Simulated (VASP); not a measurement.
# H6C2SO (P2_1/c) in VASP: single point with LDA

Aim: the single point of H6C2SO with LDA.

Program: VASP 6.6.1. These are calculated values, not measurements. Logs are shortened: lines on timing, memory, paths and dates and some standing lists are left out, and cuts for length are marked.

### Step 1. The cell of the first run

Symmetry: P2_1/c, No. 14, monoclinic system. Conventional cell: a = 5.051 Å, b = 6.592 Å, c = 10.509 Å, α = 90.00°, β = 94.82°, γ = 90.00°. Within 1.5 Å of H (site symmetry 1) lie 1 C at 1.11 Å. H (site symmetry 1) has 1 C at 1.11 Å within 1.5 Å. H (site symmetry 1) has 1 C at 1.11 Å within 1.5 Å. H (site symmetry 1) has 1 C at 1.10 Å within 1.5 Å. Within 1.5 Å of H (site symmetry 1) lie 1 C at 1.10 Å. H (site symmetry 1) has 1 C at 1.11 Å within 1.5 Å. C (site symmetry 1) has 3 H at 1.11 Å within 1.5 Å. C (site symmetry 1) has 3 H at 1.10 to 1.11 Å within 1.5 Å.

### Step 2. Single point, LDA

INCAR

```
SYSTEM = H6C2SO
  PREC = Accurate
  ENCUT = 520
  EDIFF = 1E-6
  ISMEAR = 0
  SIGMA = 0.02
  LREAL = Auto
  LASPH = .TRUE.
  NELM = 100
  ALGO = Normal
  ISIF = 2
  LWAVE = .FALSE.
  LCHARG = .TRUE.
  GGA = CA
  LELF = .TRUE.
  LVHAR = .TRUE.
  NBANDS = 78
```

KPOINTS

```
Automatic mesh
0
G
  4 4 2
  0 0 0
```

POSCAR

```
H6C2SO
1.0
    5.0512344154      0.0000000000      0.0066589656
    0.0000000000      6.5918791215      0.0000000000
   -0.8968480575      0.0000000000     10.4709955003
H C S O
24 8 4 4
Direct
    0.2411218429      0.9131803465      0.0265066055
    0.7588781571      0.4131803465      0.4734933945
    0.7588781571      0.0868196535      0.9734933945
    0.2411218429      0.5868196535      0.5265066055
    0.2619142126      0.7940962856      0.1852611207
    0.7380857874      0.2940962856      0.3147388793
    0.7380857874      0.2059037144      0.8147388793
    0.2619142126      0.7059037144      0.6852611207
    0.5372937330      0.9450292806      0.1374893503
    0.4627062670      0.4450292806      0.3625106497
    0.4627062670      0.0549707194      0.8625106497
    0.5372937330      0.5549707194      0.6374893503
    0.2178916526      0.2942614955     -0.0055995063
    0.7821083474      0.7942614955      0.5055995063
    0.7821083474      0.7057385045      1.0055995063
    0.2178916526      0.2057385045      0.4944004937
    0.2298053428      0.4753118780      0.1265450068
    0.7701946572      0.9753118780      0.3734549932
    0.7701946572      0.5246881220      0.8734549932
    0.2298053428      0.0246881220      0.6265450068
    0.5165387785      0.3191231321      0.1022035343
    0.4834612215      0.8191231321      0.3977964657
    0.4834612215      0.6808768679      0.8977964657
    0.5165387785      0.1808768679      0.6022035343
    0.3191239900      0.9252169764      0.1279381181
    0.6808760100      0.4252169764      0.3720618819
    0.6808760100      0.0747830236      0.8720618819
    0.3191239900      0.5747830236      0.6279381181
    0.2971858964      0.3270037838      0.0933031764
    0.7028141036      0.8270037838      0.4066968236
    0.7028141036      0.6729962162      0.9066968236
    0.2971858964      0.1729962162      0.5933031764
    0.1815224517      0.1405653163      0.1976584977
    0.8184775483      0.6405653163      0.3023415023
    0.8184775483      0.8594346837      0.8023415023
    0.1815224517      0.3594346837      0.6976584977
    0.8831447073      0.1260421026      0.1681382345
    0.1168552927      0.6260421026      0.3318617655
    0.1168552927      0.8739578974      0.8318617655
    0.8831447073      0.3739578974      0.6681382345
```

Potentials or basis: VASP PAW LDA potentials, release 64 (H, C, S, O).

The run is started by

```
$ cat potpaw_LDA.64/H/POTCAR potpaw_LDA.64/C/POTCAR potpaw_LDA.64/S/POTCAR potpaw_LDA.64/O/POTCAR > POTCAR
$ mpirun -np 1 vasp_std > vasp.out
```

OUTCAR:

```text
SYSTEM = H6C2SO
   PREC = Accurate
   ENCUT = 520
   EDIFF = 1E-6
   ISMEAR = 0
   LREAL = Auto
   LASPH = .TRUE.
   NELM = 100
   ISIF = 2
   GGA = CA

 ion  position               nearest neighbor table
   1  0.241  0.913  0.027-  25 1.11
   2  0.759  0.413  0.473-  26 1.11
   3  0.759  0.087  0.973-  27 1.11
   4  0.241  0.587  0.527-  28 1.11
   5  0.262  0.794  0.185-  25 1.11
   6  0.738  0.294  0.315-  26 1.11
[... 16 lines left out ...]
  23  0.483  0.681  0.898-  31 1.11
  24  0.517  0.181  0.602-  32 1.11
  25  0.319  0.925  0.128-   5 1.11   9 1.11   1 1.11  33 1.77
  26  0.681  0.425  0.372-   6 1.11  10 1.11   2 1.11  34 1.77
  27  0.681  0.075  0.872-   7 1.11  11 1.11   3 1.11  35 1.77
  28  0.319  0.575  0.628-   8 1.11  12 1.11   4 1.11  36 1.77
  29  0.297  0.327  0.093-  17 1.10  13 1.10  21 1.11  33 1.78
  30  0.703  0.827  0.407-  18 1.10  14 1.10  22 1.11  34 1.78
  31  0.703  0.673  0.907-  19 1.10  15 1.10  23 1.11  35 1.78
  32  0.297  0.173  0.593-  20 1.10  16 1.10  24 1.11  36 1.78
  33  0.182  0.141  0.198-  37 1.52  25 1.77  29 1.78
  34  0.818  0.641  0.302-  38 1.52  26 1.77  30 1.78
  35  0.818  0.859  0.802-  39 1.52  27 1.77  31 1.78
  36  0.182  0.359  0.698-  40 1.52  28 1.77  32 1.78
  37  0.883  0.126  0.168-  33 1.52
  38  0.117  0.626  0.332-  34 1.52
  39  0.117  0.874  0.832-  35 1.52
  40  0.883  0.374  0.668-  36 1.52

  LATTYP: Found a simple monoclinic cell.
 ALAT       =     5.0512388046
 B/A-ratio  =     1.3050024710
 C/A-ratio  =     2.0805456946
 COS(beta)  =    -0.0840246972

  Lattice vectors:

 A1 = (   5.0512344154,   0.0000000000,   0.0066589656)
 A2 = (   0.0000000000,   6.5918791215,   0.0000000000)
 A3 = (  -0.8968480575,   0.0000000000,  10.4709955003)

Analysis of symmetry for initial positions (statically):
=====================================================================
 Subroutine PRICEL returns:
 Original cell was already a primitive cell.

 Routine SETGRP: Setting up the symmetry group for a
 simple monoclinic supercell.

 Subroutine GETGRP returns: Found  4 space group operations
 (whereof  2 operations were pure point group operations)
 out of a pool of  4 trial point group operations.

The static configuration has the point symmetry S_2 .
 The point group associated with its full space group is C_2h.

Analysis of symmetry for dynamics (positions and initial velocities):
=====================================================================
 Subroutine PRICEL returns:
 Original cell was already a primitive cell.

 Routine SETGRP: Setting up the symmetry group for a
 simple monoclinic supercell.

 Subroutine GETGRP returns: Found  4 space group operations
 (whereof  2 operations were pure point group operations)
 out of a pool of  4 trial point group operations.

The dynamic configuration has the point symmetry S_2 .
 The point group associated with its full space group is C_2h.

 Subroutine INISYM returns: Found  4 space group operations
 (whereof  2 operations are pure point group operations),
 and found     1 'primitive' translations

----------------------------------------------------------------------------------------

                                     Primitive cell

  volume of cell :     348.6934

  direct lattice vectors                    reciprocal lattice vectors
     5.051234415  0.000000000  0.006658966     0.197949059  0.000000000  0.016954475
     0.000000000  6.591879121  0.000000000     0.000000000  0.151701811  0.000000000
    -0.896848057  0.000000000 10.470995500    -0.000125884  0.000000000  0.095491121

  length of vectors
     5.051238805  6.591879121 10.509333148     0.198673814  0.151701811  0.095491204

  position of ions in fractional coordinates (direct lattice)
     0.241121843  0.913180346  0.026506606
     0.758878157  0.413180346  0.473493394
     0.758878157  0.086819654  0.973493394
     0.241121843  0.586819654  0.526506606
     0.261914213  0.794096286  0.185261121
     0.738085787  0.294096286  0.314738879
[... 32 lines left out ...]
     0.116855293  0.873957897  0.831861766
     0.883144707  0.373957897  0.668138234

  ion indices of the primitive-cell ions
   primitive index   ion index
                 1           1
                 2           2
                 3           3
                 4           4
                 5           5
                 6           6
[... 32 lines left out ...]
                39          39
                40          40

----------------------------------------------------------------------------------------

 KPOINTS: Automatic mesh

Automatic generation of k-mesh.
 Grid dimensions read from file:
 generate k-points for:    4    4    2

 Generating k-lattice:

  Cartesian coordinates                     Fractional coordinates (reciprocal lattice)
     0.049487265  0.000000000  0.004238619     0.250000000  0.000000000  0.000000000
     0.000000000  0.037925453  0.000000000     0.000000000  0.250000000  0.000000000
    -0.000062942  0.000000000  0.047745561     0.000000000  0.000000000  0.500000000

  Length of vectors
     0.049668453  0.037925453  0.047745602

  Shift w.r.t. Gamma in fractional coordinates (k-lattice)
     0.000000000  0.000000000  0.000000000

 Subroutine IBZKPT returns following result:
 ===========================================

 Found     18 irreducible k-points:

 Following reciprocal coordinates:
            Coordinates               Weight
  0.000000  0.000000  0.000000      1.000000
  0.250000  0.000000 -0.000000      2.000000
  0.500000  0.000000 -0.000000      1.000000
  0.000000  0.250000  0.000000      2.000000
  0.250000  0.250000 -0.000000      4.000000
  0.500000  0.250000 -0.000000      2.000000
[... 10 lines left out ...]
  0.250000  0.500000  0.500000      2.000000
  0.500000  0.500000  0.500000      1.000000
   k-points           NKPTS =     18   k-points in BZ     NKDIM =     18   number of bands    NBANDS=     78
   number of dos      NEDOS =    301   number of ions     NIONS =     40
   total plane-waves  NPLWV = 160000
   dimension x,y,z NGX =    40 NGY =   50 NGZ =   80
   dimension x,y,z NGXF=    80 NGYF=  100 NGZF=  160
   ions per type =              24   8   4   4
   NGX,Y,Z   is equivalent  to a cutoff of  13.16, 12.61, 12.66 a.u.
   NGXF,Y,Z  is equivalent  to a cutoff of  26.33, 25.22, 25.31 a.u.
 SYSTEM =  H6C2SO
   PREC   = accura    normal or accurate (medium, high low for compatibility)
   ISTART =      0    job   : 0-new  1-cont  2-samecut
   ICHARG =      2    charge: 1-file 2-atom 10-const
   ISPIN  =      1    spin polarized calculation?
   LNONCOLLINEAR =      F non collinear calculations
   LSORBIT =      F    spin-orbit coupling
   LASPH  =      T    aspherical Exc in radial PAW
   ENCUT  =  520.0 eV  38.22 Ry    6.18 a.u.   9.39 12.26 19.54*2*pi/ulx,y,z
   NELM   =    100;   NELMIN=  2; NELMDL= -5     # of ELM steps
   EDIFF  = 0.1E-05   stopping-criterion for ELM
   LREAL  =      T    real-space projection
   EDIFFG = 0.1E-04   stopping-criterion for IOM
   NSW    =      0    number of steps for IOM
   IBRION =     -1    ionic relax: 0-MD 1-quasi-New 2-CG
   NFREE  =      0    steps in history (QN), initial steepest desc. (CG)
   ISIF   =      2    stress and relaxation
   ISYM   =      2    0-nonsym 1-usesym 2-fastsym
   POTIM  = 0.5000    time-step for ionic-motion
   TEBEG  =    0.0;   TEEND  =   0.0 temperature during run
   PSTRESS=    0.0 pullay stress
   NELECT =     104.0000    total number of electrons
   NUPDOWN=      -1.0000    fix difference up-down
   EMIN   =  10.00;   EMAX   =-10.00  energy-range for DOS
   EFERMI =   0.00;   METHOD = LEGACY
   ISMEAR =     0;   SIGMA  =   0.02  broadening in eV -4-tet -1-fermi 0-gaus
   EFERMI_NEDOS =   21; number of points for ismear=-14 and -15
   IALGO  =     38    algorithm
   IMIX   =      4    mixing-type and parameters
     AMIX     =   0.40;   BMIX     =  1.00
     AMIX_MAG =   1.60;   BMIX_MAG =  1.00
  volume/ion in A,a.u.               =       8.72        58.83
  Fermi-wavevector in a.u.,A,eV,Ry     =   1.093800  2.066983 16.277997  1.196399
  Thomas-Fermi vector in A             =   2.230093
   LORBIT       =      0    0 simple, 1 ext, 2 COOP (PROOUT), +10 PAW based schemes
   GGA     = CA    functional components
   LHFCALC =     F    Hartree Fock is set to
   AEXX    =    0.0000 exact exchange contribution
   IVDW    =     0    specifies the selected vdW correction
   LEPSILON=     F    determine dielectric tensor
   LRPA    =     F    only Hartree local field effects (RPA)
 non-spin polarized calculation
 Gauss-broadening in eV      SIGMA  =   0.02
  energy-cutoff  :      520.00
  volume of cell :      348.69
 maximum number of plane-waves:      9422
 NGX is ok and might be reduce to    40
   NGX = 19   NGY = 25   NGZ = 39

 number of electron     104.0000009 magnetization

 Free energy of the ion-electron system (eV)
  ---------------------------------------------------
  ext. energy  EPLUGINS =         0.00000000
  ---------------------------------------------------
  free energy    TOTEN  =      -216.28339300 eV

  energy without entropy =     -216.28339300  energy(sigma->0) =     -216.28339300

 E-fermi :   0.3277     XC(G=0):  -8.9498

 val. band max:        0.2404313151   @ k =   0.0000   0.0000   0.0000
 cond. band min:       4.0902799892   @ k =   0.0000   0.0000   0.0000
 fundamental gap:      3.8498486741
 Fermi energy:         0.3276782688

 k-point     1 :       0.0000    0.0000    0.0000
  band No.  band energies     occupation
      1     -19.9376      2.00000
      2     -19.9047      2.00000
      3     -19.8241      2.00000
      4     -19.7967      2.00000
      5     -14.0507      2.00000
      6     -14.0168      2.00000
[... 56 lines left out ...]
     63       6.2574      0.00000
     64       6.6886      0.00000

 k-point     2 :       0.2500    0.0000   -0.0000
  band No.  band energies     occupation
      1     -19.9164      2.00000
      2     -19.8858      2.00000
      3     -19.8094      2.00000
      4     -19.7837      2.00000
      5     -14.3132      2.00000
      6     -14.1891      2.00000
[... 1061 lines left out ...]
     63       6.8311      0.00000
     64       6.8311      0.00000

 k-point    18 :       0.5000    0.5000    0.5000
  band No.  band energies     occupation
      1     -19.8444      2.00000
      2     -19.8444      2.00000
      3     -19.8191      2.00000
      4     -19.8191      2.00000
      5     -14.2954      2.00000
      6     -14.2954      2.00000
[... 56 lines left out ...]
     63       6.8870      0.00000
     64       6.8870      0.00000
 [bands above 64 left out]

------------------------ aborting loop because EDIFF is reached ----------------------------------------

  FORCE on cell =-STRESS in cart. coord.  units (eV):
  Direction    XX          YY          ZZ          XY          YZ          ZX
  --------------------------------------------------------------------------------------
  -------------------------------------------------------------------------------------
  Total       -1.0484791     -0.7514430     -0.4012177      0.0000000      0.0000000      0.0505471
  in kB       -4.8175540     -3.4527318     -1.8435160      0.0000000      0.0000000      0.2322537
  external PRESSURE =      -3.3712672 kB  Pullay stress =       0.0000000 kB

 VOLUME and BASIS-vectors are now :
 -----------------------------------------------------------------------------
  energy-cutoff  :      520.00
  volume of cell :      348.69
      direct lattice vectors                 reciprocal lattice vectors
     5.051234415  0.000000000  0.006658966     0.197949059  0.000000000  0.016954475
     0.000000000  6.591879121  0.000000000     0.000000000  0.151701811  0.000000000
    -0.896848057  0.000000000 10.470995500    -0.000125884  0.000000000  0.095491121

 POSITION                                       TOTAL-FORCE (eV/Angst)
 -----------------------------------------------------------------------------------
      1.19419      6.01957      0.27916        -0.015809      0.000802     -0.046938
      3.40862      2.72363      4.96300         0.015809      0.000802      0.046938
      2.96020      0.57230     10.19850         0.015809     -0.000802      0.046938
      0.74577      3.86824      5.51465        -0.015809     -0.000802     -0.046938
      1.15684      5.23459      1.94161        -0.016483     -0.036464      0.030325
      3.44597      1.93865      3.30054         0.016483     -0.036464     -0.030325
[... 32 lines left out ...]
     -0.15579      5.76102      8.71120        -0.125696     -0.010221     -0.028602
      3.86175      2.46509      7.00195         0.125696     -0.010221      0.028602
 -----------------------------------------------------------------------------------
    total drift:                                0.000000     -0.000000      0.000000

  FREE ENERGIE OF THE ION-ELECTRON SYSTEM (eV)
  ---------------------------------------------------
  free  energy   TOTEN  =      -216.2833929976 eV

  energy  without entropy=     -216.2833929976  energy(sigma->0) =     -216.28339300
```

Run time: 14 min. Hardware: 1 thread of Intel Xeon Platinum 8259CL at 2.50GHz (Skylake/Cascade Lake), shared host; peak memory 0.51 GiB.

Results:

| Item | Value |
| --- | --- |
| Free energy | -216.2834 eV |
| Pressure | -0.3 GPa |
| Largest force | 0.129 eV/Å |
| Band gap on the k mesh | 3.85 eV |

Forces in eV/Å, atoms in the order of the input:
```
H   -0.016  0.001 -0.047
H    0.016  0.001  0.047
H    0.016 -0.001  0.047
H   -0.016 -0.001 -0.047
H   -0.016 -0.036  0.030
H    0.016 -0.036 -0.030
H    0.016  0.036 -0.030
H   -0.016  0.036  0.030
H    0.050  0.010  0.004
H   -0.050  0.010 -0.004
H   -0.050 -0.010 -0.004
H    0.050 -0.010  0.004
H   -0.015 -0.013 -0.038
H    0.015 -0.013  0.038
H    0.015  0.013  0.038
H   -0.015  0.013 -0.038
H   -0.017  0.040  0.018
H    0.017  0.040 -0.018
H    0.017 -0.040 -0.018
H   -0.017 -0.040  0.018
H    0.051 -0.006  0.006
H   -0.051 -0.006 -0.006
H   -0.051  0.006 -0.006
H    0.051  0.006  0.006
C   -0.031  0.071  0.039
C    0.031  0.071 -0.039
C    0.031 -0.071 -0.039
C   -0.031 -0.071  0.039
C   -0.033 -0.052  0.053
C    0.033 -0.052 -0.053
C    0.033  0.052 -0.053
C   -0.033  0.052  0.053
S   -0.093 -0.013 -0.089
S    0.093 -0.013  0.089
S    0.093  0.013  0.089
S   -0.093  0.013 -0.089
O    0.126  0.010  0.029
O   -0.126  0.010 -0.029
O   -0.126 -0.010 -0.029
O    0.126 -0.010  0.029
```

Stress tensor (GPa, compression positive):
```
-0.48  0.00  0.02
 0.00 -0.35  0.00
 0.02  0.00 -0.18
```

Levels at points of the mesh, in eV from the valence-band top:
| k point | band 49 | band 50 | band 51 | band 52 | band 53 | band 54 | band 55 | band 56 |
| --- | --- | --- | --- | --- | --- | --- | --- | --- |
| (0.00, 0.00, 0.00) | -0.92 | -0.47 | -0.05 | 0.00 | 3.85 | 4.57 | 4.70 | 4.90 |
| (0.50, 0.00, 0.00) | -0.57 | -0.50 | -0.19 | -0.11 | 4.48 | 4.64 | 4.89 | 4.99 |
| (0.00, 0.50, 0.00) | -0.62 | -0.62 | -0.04 | -0.04 | 4.43 | 4.43 | 4.60 | 4.60 |
| (0.50, 0.50, 0.00) | -0.52 | -0.52 | -0.06 | -0.06 | 4.80 | 4.80 | 5.03 | 5.03 |
| (0.00, 0.00, 0.50) | -0.73 | -0.73 | 0.00 | 0.00 | 4.14 | 4.14 | 5.06 | 5.06 |
| (0.50, 0.00, 0.50) | -0.59 | -0.59 | -0.14 | -0.14 | 4.62 | 4.62 | 5.06 | 5.06 |
| (0.00, 0.50, 0.50) | -0.62 | -0.62 | -0.05 | -0.05 | 4.46 | 4.46 | 4.66 | 4.66 |
| (0.50, 0.50, 0.50) | -0.56 | -0.56 | -0.06 | -0.06 | 4.89 | 4.89 | 5.01 | 5.01 |
